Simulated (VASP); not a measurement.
# Sn2GeTe4 (R-3m) in VASP: notebook

Runs on Sn2GeTe4. Level: PBE. Tasks: single point.

Program: VASP 6.6.1. These are calculated values, not measurements. Logs are shortened: lines on timing, memory, paths and dates and some standing lists are left out, and cuts for length are marked.

**1. The cell of the first run**

Symmetry: R-3m, No. 166, trigonal system. Conventional cell: a = 6.367 Å, b = 6.367 Å, c = 17.306 Å, α = 90.00°, β = 90.00°, γ = 120.00°. Within 3.9 Å of Sn (site symmetry 3m) lie 1 Ge at 2.93 Å and 6 Te at 3.39 to 3.68 Å and 3 Sn at 3.68 Å. Within 3.9 Å of Ge (site symmetry -3m) lie 2 Sn at 2.93 Å and 6 Te at 3.18 Å. Within 4.4 Å of Te (site symmetry 2/m) lie 6 Te at 3.18 to 3.42 Å and 2 Ge at 3.18 Å and 6 Sn at 3.39 to 4.32 Å. Within 4.7 Å of Te (site symmetry -3m) lie 6 Te at 3.42 Å and 6 Sn at 3.68 Å and 6 Ge at 4.67 Å.

The cell was generated, and may not be a known phase.

**2. Single point, PBE**

Contents of INCAR:

```
PREC = Accurate
ENCUT = 500
EDIFF = 1E-6
ISMEAR = 0
SIGMA = 0.2
LREAL = F
LASPH = T
NELM = 120
ALGO = Normal
ISIF = 2
LWAVE = F
LCHARG = T
GGA = PE
LELF = T
LVHAR = T
NBANDS = 42
GGA_COMPAT = F
```

Contents of KPOINTS:

```
regular mesh
0
Gamma
  3 3 3
```

Contents of POSCAR:

```
Sn2GeTe4
1.0
    3.1835107410      1.8380007816      5.7687922980
   -3.1835107410      1.8380007816      5.7687922980
    0.0000000000     -3.6760015682      5.7687922964
Sn Ge Te
2 1 4
Direct
    0.6690393830      0.6690393830      0.6690393830
    0.3309606170      0.3309606170      0.3309606170
    0.5000000000      0.5000000000      0.5000000000
    0.0000000000      0.0000000000      0.5000000000
    0.5000000000      0.0000000000      0.0000000000
    0.0000000000      0.5000000000      0.0000000000
    0.0000000000      0.0000000000      0.0000000000
```

Potentials or basis: VASP PAW PBE potentials, release 64 (Sn_d, Ge_d, Te).

Command:

```bash
$ cat potpaw_PBE.64/Sn_d/POTCAR potpaw_PBE.64/Ge_d/POTCAR potpaw_PBE.64/Te/POTCAR > POTCAR
$ mpirun -np 1 vasp_std > vasp.out
```

OUTCAR:

```text
PREC = Accurate
   ENCUT = 500
   EDIFF = 1E-6
   ISMEAR = 0
   LREAL = F
   LASPH = T
   NELM = 120
   ISIF = 2
   GGA = PE

 ion  position               nearest neighbor table
   1  0.669  0.669  0.669-   3 2.93   4 3.39   5 3.39   6 3.39   7 3.68   7 3.68   7 3.68   2 3.68
                             2 3.68   2 3.68
   2  0.331  0.331  0.331-   3 2.93   4 3.39   5 3.39   6 3.39   7 3.68   7 3.68   7 3.68   1 3.68
                             1 3.68   1 3.68
   3  0.500  0.500  0.500-   1 2.93   2 2.93   5 3.18   6 3.18   5 3.18   6 3.18   4 3.18   4 3.18

   4  0.000  0.000  0.500-   5 3.18   6 3.18   6 3.18   5 3.18   3 3.18   3 3.18   1 3.39   2 3.39
                             7 3.42   7 3.42
   5  0.500  0.000  0.000-   3 3.18   4 3.18   3 3.18   4 3.18   6 3.18   6 3.18   1 3.39   2 3.39
                             7 3.42   7 3.42
   6  0.000  0.500  0.000-   3 3.18   4 3.18   4 3.18   3 3.18   5 3.18   5 3.18   1 3.39   2 3.39
                             7 3.42   7 3.42
   7  0.000  0.000  0.000-   4 3.42   4 3.42   6 3.42   5 3.42   6 3.42   5 3.42   2 3.68   1 3.68
                             2 3.68   1 3.68   2 3.68   1 3.68

  LATTYP: Found a trigonal (rhomboedric) cell.
 ALAT       =     6.8404643182
 COS(alpha) =     0.5668169339

  Lattice vectors:

 A1 = (   3.1835107410,   1.8380007816,   5.7687922980)
 A2 = (  -3.1835107410,   1.8380007816,   5.7687922980)
 A3 = (   0.0000000000,  -3.6760015682,   5.7687922964)

Analysis of symmetry for initial positions (statically):
=====================================================================
 Subroutine PRICEL returns:
 Original cell was already a primitive cell.

 Routine SETGRP: Setting up the symmetry group for a
 trigonal (rhombohedral) supercell.

 Subroutine GETGRP returns: Found 12 space group operations
 (whereof 12 operations were pure point group operations)
 out of a pool of 12 trial point group operations.

The static configuration has the point symmetry D_3d.

Analysis of symmetry for dynamics (positions and initial velocities):
=====================================================================
 Subroutine PRICEL returns:
 Original cell was already a primitive cell.

 Routine SETGRP: Setting up the symmetry group for a
 trigonal (rhombohedral) supercell.

 Subroutine GETGRP returns: Found 12 space group operations
 (whereof 12 operations were pure point group operations)
 out of a pool of 12 trial point group operations.

The dynamic configuration has the point symmetry D_3d.

 Subroutine INISYM returns: Found 12 space group operations
 (whereof 12 operations are pure point group operations),
 and found     1 'primitive' translations

----------------------------------------------------------------------------------------

                                     Primitive cell

  volume of cell :     202.5294

  direct lattice vectors                    reciprocal lattice vectors
     3.183510741  1.838000782  5.768792298     0.157059310  0.090678235  0.057782169
    -3.183510741  1.838000782  5.768792298    -0.157059310  0.090678235  0.057782169
     0.000000000 -3.676001568  5.768792296     0.000000000 -0.181356470  0.057782169

  length of vectors
     6.840464318  6.840464318  6.840464318     0.190339035  0.190339035  0.190339035

  position of ions in fractional coordinates (direct lattice)
     0.669039383  0.669039383  0.669039383
     0.330960617  0.330960617  0.330960617
     0.500000000  0.500000000  0.500000000
     0.000000000  0.000000000  0.500000000
     0.500000000  0.000000000  0.000000000
     0.000000000  0.500000000  0.000000000
     0.000000000  0.000000000  0.000000000

  ion indices of the primitive-cell ions
   primitive index   ion index
                 1           1
                 2           2
                 3           3
                 4           4
                 5           5
                 6           6
                 7           7

----------------------------------------------------------------------------------------

 KPOINTS: regular mesh

Automatic generation of k-mesh.
 Grid dimensions read from file:
 generate k-points for:    3    3    3

 Generating k-lattice:

  Cartesian coordinates                     Fractional coordinates (reciprocal lattice)
     0.052353103  0.030226078  0.019260723     0.333333333  0.000000000 -0.000000000
    -0.052353103  0.030226078  0.019260723     0.000000000  0.333333333 -0.000000000
     0.000000000 -0.060452157  0.019260723    -0.000000000 -0.000000000  0.333333333

  Length of vectors
     0.063446345  0.063446345  0.063446345

  Shift w.r.t. Gamma in fractional coordinates (k-lattice)
     0.000000000  0.000000000  0.000000000

 Subroutine IBZKPT returns following result:
 ===========================================

 Found      6 irreducible k-points:

 Following reciprocal coordinates:
            Coordinates               Weight
  0.000000  0.000000  0.000000      1.000000
  0.333333 -0.000000 -0.000000      6.000000
  0.333333  0.333333 -0.000000      6.000000
 -0.333333  0.333333  0.000000      6.000000
  0.333333  0.333333  0.333333      2.000000
 -0.333333  0.333333  0.333333      6.000000
   k-points           NKPTS =      6   k-points in BZ     NKDIM =      6   number of bands    NBANDS=     42
   number of dos      NEDOS =    301   number of ions     NIONS =      7
   total plane-waves  NPLWV = 125000
   dimension x,y,z NGX =    50 NGY =   50 NGZ =   50
   dimension x,y,z NGXF=   100 NGYF=  100 NGZF=  100
   ions per type =               2   1   4
   NGX,Y,Z   is equivalent  to a cutoff of  12.15, 12.15, 12.15 a.u.
   NGXF,Y,Z  is equivalent  to a cutoff of  24.30, 24.30, 24.30 a.u.
 SYSTEM =  unknown system
   PREC   = accura    normal or accurate (medium, high low for compatibility)
   ISTART =      0    job   : 0-new  1-cont  2-samecut
   ICHARG =      2    charge: 1-file 2-atom 10-const
   ISPIN  =      1    spin polarized calculation?
   LNONCOLLINEAR =      F non collinear calculations
   LSORBIT =      F    spin-orbit coupling
   LASPH  =      T    aspherical Exc in radial PAW
   ENCUT  =  500.0 eV  36.75 Ry    6.06 a.u.  12.47 12.47 12.47*2*pi/ulx,y,z
   NELM   =    120;   NELMIN=  2; NELMDL= -5     # of ELM steps
   EDIFF  = 0.1E-05   stopping-criterion for ELM
   LREAL  =      F    real-space projection
   EDIFFG = 0.1E-04   stopping-criterion for IOM
   NSW    =      0    number of steps for IOM
   IBRION =     -1    ionic relax: 0-MD 1-quasi-New 2-CG
   NFREE  =      0    steps in history (QN), initial steepest desc. (CG)
   ISIF   =      2    stress and relaxation
   ISYM   =      2    0-nonsym 1-usesym 2-fastsym
   POTIM  = 0.5000    time-step for ionic-motion
   TEBEG  =    0.0;   TEEND  =   0.0 temperature during run
   PSTRESS=    0.0 pullay stress
   NELECT =      66.0000    total number of electrons
   NUPDOWN=      -1.0000    fix difference up-down
   EMIN   =  10.00;   EMAX   =-10.00  energy-range for DOS
   EFERMI =   0.00;   METHOD = LEGACY
   ISMEAR =     0;   SIGMA  =   0.20  broadening in eV -4-tet -1-fermi 0-gaus
   EFERMI_NEDOS =   21; number of points for ismear=-14 and -15
   IALGO  =     38    algorithm
   IMIX   =      4    mixing-type and parameters
     AMIX     =   0.40;   BMIX     =  1.00
     AMIX_MAG =   1.60;   BMIX_MAG =  1.00
  volume/ion in A,a.u.               =      28.93       195.25
  Fermi-wavevector in a.u.,A,eV,Ry     =   1.126575  2.128918 17.268121  1.269171
  Thomas-Fermi vector in A             =   2.263257
   LORBIT       =      0    0 simple, 1 ext, 2 COOP (PROOUT), +10 PAW based schemes
   GGA     = PE    functional components
   LHFCALC =     F    Hartree Fock is set to
   AEXX    =    0.0000 exact exchange contribution
   IVDW    =     0    specifies the selected vdW correction
   LEPSILON=     F    determine dielectric tensor
   LRPA    =     F    only Hartree local field effects (RPA)
 non-spin polarized calculation
 Gauss-broadening in eV      SIGMA  =   0.20
  energy-cutoff  :      500.00
  volume of cell :      202.53
 maximum number of plane-waves:      5150
 NGX is ok and might be reduce to    50

 number of electron      66.0000000 magnetization

 Free energy of the ion-electron system (eV)
  ---------------------------------------------------
  ext. energy  EPLUGINS =         0.00000000
  ---------------------------------------------------
  free energy    TOTEN  =       -22.97525156 eV

  energy without entropy =      -22.86802635  energy(sigma->0) =      -22.92163896

 E-fermi :   7.0056     XC(G=0):  -9.8687

 val. band max:        6.9423880139   @ k =  -0.3333   0.3333   0.3333
 cond. band min:       7.0447283023   @ k =   0.3333  -0.0000  -0.0000
 fundamental gap:      0.1023402884
 Fermi energy:         7.0056477721

 k-point     1 :       0.0000    0.0000    0.0000
  band No.  band energies     occupation
      1     -17.7072      2.00000
      2     -17.7072      2.00000
      3     -17.6321      2.00000
      4     -17.6321      2.00000
      5     -17.6212      2.00000
      6     -14.7540      2.00000
[... 34 lines left out ...]
     41      11.9688      0.00000
     42      11.9854      0.00000

 k-point     2 :       0.3333   -0.0000   -0.0000
  band No.  band energies     occupation
      1     -17.7072      2.00000
      2     -17.7072      2.00000
      3     -17.6322      2.00000
      4     -17.6322      2.00000
      5     -17.6212      2.00000
      6     -14.7613      2.00000
[... 34 lines left out ...]
     41      10.1983      0.00000
     42      11.0090      0.00000

 k-point     3 :       0.3333    0.3333   -0.0000
  band No.  band energies     occupation
      1     -17.7072      2.00000
      2     -17.7072      2.00000
      3     -17.6322      2.00000
      4     -17.6322      2.00000
      5     -17.6212      2.00000
      6     -14.7613      2.00000
[... 34 lines left out ...]
     41      10.1330      0.00000
     42      10.9745      0.00000

 k-point     4 :      -0.3333    0.3333    0.0000
  band No.  band energies     occupation
      1     -17.7072      2.00000
      2     -17.7072      2.00000
      3     -17.6322      2.00000
      4     -17.6322      2.00000
      5     -17.6212      2.00000
      6     -14.7680      2.00000
[... 34 lines left out ...]
     41       9.6635      0.00000
     42      10.5363      0.00000

 k-point     5 :       0.3333    0.3333    0.3333
  band No.  band energies     occupation
      1     -17.7072      2.00000
      2     -17.7072      2.00000
      3     -17.6322      2.00000
      4     -17.6322      2.00000
      5     -17.6212      2.00000
      6     -14.7540      2.00000
[... 34 lines left out ...]
     41      11.4698      0.00000
     42      11.4698      0.00000

 k-point     6 :      -0.3333    0.3333    0.3333
  band No.  band energies     occupation
      1     -17.7072      2.00000
      2     -17.7072      2.00000
      3     -17.6322      2.00000
      4     -17.6322      2.00000
      5     -17.6212      2.00000
      6     -14.7614      2.00000
[... 34 lines left out ...]
     41       9.6282      0.00000
     42      10.8991      0.00000

------------------------ aborting loop because EDIFF is reached ----------------------------------------

  FORCE on cell =-STRESS in cart. coord.  units (eV):
  Direction    XX          YY          ZZ          XY          YZ          ZX
  --------------------------------------------------------------------------------------
  -------------------------------------------------------------------------------------
  Total       -0.0926170     -0.0926170     -0.0624432      0.0000000     -0.0000000     -0.0000000
  in kB       -0.7326783     -0.7326783     -0.4939776      0.0000000     -0.0000000     -0.0000000
  external PRESSURE =      -0.6531114 kB  Pullay stress =       0.0000000 kB

 VOLUME and BASIS-vectors are now :
 -----------------------------------------------------------------------------
  energy-cutoff  :      500.00
  volume of cell :      202.53
      direct lattice vectors                 reciprocal lattice vectors
     3.183510741  1.838000782  5.768792298     0.157059310  0.090678235  0.057782169
    -3.183510741  1.838000782  5.768792298    -0.157059310  0.090678235  0.057782169
     0.000000000 -3.676001568  5.768792296     0.000000000 -0.181356470  0.057782169

 POSITION                                       TOTAL-FORCE (eV/Angst)
 -----------------------------------------------------------------------------------
      0.00000     -0.00000     11.57865         0.000000     -0.000000      0.003079
      0.00000     -0.00000      5.72773         0.000000      0.000000     -0.003079
      0.00000     -0.00000      8.65319         0.000000     -0.000000     -0.000000
      0.00000     -1.83800      2.88440         0.000000      0.000000      0.000000
      1.59176      0.91900      2.88440        -0.000000      0.000000      0.000000
     -1.59176      0.91900      2.88440        -0.000000      0.000000      0.000000
      0.00000      0.00000      0.00000         0.000000      0.000000      0.000000
 -----------------------------------------------------------------------------------
    total drift:                                0.000000      0.000000     -0.000000

  FREE ENERGIE OF THE ION-ELECTRON SYSTEM (eV)
  ---------------------------------------------------
  free  energy   TOTEN  =       -22.9752515579 eV

  energy  without entropy=      -22.8680263550  energy(sigma->0) =      -22.92163896
```

It took 79 s on 1 thread of Intel Xeon (Emerald Rapids), shared host; peak memory 0.38 GiB.

What came out:

* Free energy: -22.9753 eV
* Pressure: -0.1 GPa
* Largest force: 0.003 eV/Å
* Band gap on the k mesh: zero (bands 33 and 34 overlap by 0.53 eV)

Forces on the atoms (eV/Å):
```
Sn   0.000  0.000  0.003
Sn   0.000  0.000 -0.003
Ge   0.000  0.000  0.000
Te   0.000  0.000  0.000
Te   0.000  0.000  0.000
Te   0.000  0.000  0.000
Te   0.000  0.000  0.000
```

Caveat: the k points lie up to 0.40 Å⁻¹ apart, too coarse for converged energies and pressures of a metal; spin-orbit coupling is left out, which moves the levels of the heavy elements.

**3. Single point, PBE**

This run uses another cell than the first one, of 31.60 Å³/atom.

Contents of INCAR:

```
SYSTEM = Sn2GeTe4
PREC = Accurate
ENCUT = 500
EDIFF = 1E-6
ISMEAR = 0
SIGMA = 0.2
LREAL = .FALSE.
LASPH = .TRUE.
NELM = 120
ALGO = Normal
ISIF = 2
LWAVE = .FALSE.
LCHARG = .TRUE.
GGA = PE
LELF = .TRUE.
LVHAR = .TRUE.
NBANDS = 42
GGA_COMPAT = .FALSE.
```

Contents of KPOINTS:

```
regular mesh
0
G
  3 3 3
  0 0 0
```

Contents of POSCAR:

```
Sn2GeTe4
1.0
    2.6064667500      1.5048442798      9.3998811210
   -2.6064667500      1.5048442798      9.3998811210
    0.0000000000     -3.0096885595      9.3998811210
Sn Ge Te
2 1 4
Direct
    0.3937873769      0.3937873769      0.3937873769
    0.6062126231      0.6062126231      0.6062126231
    0.5000000000      0.5000000000      0.5000000000
    0.8643769188      0.8643769188      0.8643769188
    0.7226738503      0.7226738503      0.7226738503
    0.2773261497      0.2773261497      0.2773261497
    0.1356230812      0.1356230812      0.1356230812
```

Potentials or basis: VASP PAW PBE potentials, release 64 (Sn_d, Ge_d, Te).

Command:

```bash
$ cat potpaw_PBE.64/Sn_d/POTCAR potpaw_PBE.64/Ge_d/POTCAR potpaw_PBE.64/Te/POTCAR > POTCAR
$ mpirun -np 1 vasp_std > vasp.out
```

Wall time 3.8 min (1 thread of Intel Xeon 8481C, shared host); peak memory 0.7 GiB.

The run converged. Its results:

```yaml
Free_energy: -24.4262 eV
Pressure: -0.2 GPa
Largest_force: 0.066 eV/Å
Band_gap_on_the_k_mesh: zero (bands 33 and 34 overlap by 0.79 eV)
```

Forces in eV/Å, atoms in the order of the input:
```
Sn   0.000  0.000  0.054
Sn   0.000  0.000 -0.054
Ge   0.000  0.000  0.000
Te   0.000  0.000 -0.066
Te   0.000  0.000 -0.021
Te   0.000  0.000  0.021
Te   0.000  0.000  0.066
```

Stress tensor (GPa, compression positive):
```
-0.04  0.00  0.00
 0.00 -0.04  0.00
 0.00  0.00 -0.46
```

Levels at points of the mesh, in eV from the Fermi level:
```csv
k point,band 31,band 32,band 33,band 34,band 35,band 36
"(0.00, 0.00, 0.00)",-2.33,-2.11,-0.91,-0.88,0.54,1.14
```

Caveat: the k points lie up to 0.47 Å⁻¹ apart, too coarse for converged energies and pressures of a metal; spin-orbit coupling is left out, which moves the levels of the heavy elements.

The gap in the log of VASP goes by the Fermi energy; the results here count the filled bands.